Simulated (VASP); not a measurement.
Input of a VASP 6.6.1 run:

Contents of INCAR:

```
SYSTEM = PtS2
PREC = Accurate
ENCUT = 520
EDIFF = 1E-6
ISMEAR = -1
SIGMA = 0.05
LREAL = .False.
LASPH = .True.
NELM = 100
ALGO = Normal
ISIF = 2
LWAVE = .False.
LCHARG = .False.
GGA = PE
IVDW = 12
NBANDS = 18
```

KPOINTS

```
regular mesh
0
Gamma
  9 9 5
  0 0 0
```

File POSCAR:

```
PtS2
1.0
    3.5835213250      0.0000000000      0.0000000000
   -1.7917606625      3.1034205024      0.0000000000
    0.0000000000      0.0000000000      4.6581237737
Pt S
1 2
Direct
    0.0000000000      0.0000000000      0.0000000000
    0.6666666667      0.3333333333      0.7409492256
    0.3333333333      0.6666666667      0.2590507744
```

Potentials or basis: VASP PAW PBE potentials, release 64 (Pt, S).

The run is started by

```sh
$ cat potpaw_PBE.64/Pt/POTCAR potpaw_PBE.64/S/POTCAR > POTCAR
$ mpirun -np 1 vasp_std > vasp.out
```

Task: Estimate the dispersion energy per atom.

Result: -0.452 eV.

Task: Predict the pressure.

Result: -0.5 GPa.

Forces in eV/Å, atoms in the order of the input:
```
Pt   0.000  0.000  0.000
S    0.000  0.000  0.044
S    0.000  0.000 -0.044
```

Caveat: pairwise dispersion overbinds metals, which lowers pressure and volume.

Cost: the PBE+D3(BJ) single point behind this (3 atoms in its input) took 56 s of wall time on one MPI rank of AMD EPYC 7R43 (Zen 3). The host was shared, so the time is rough.
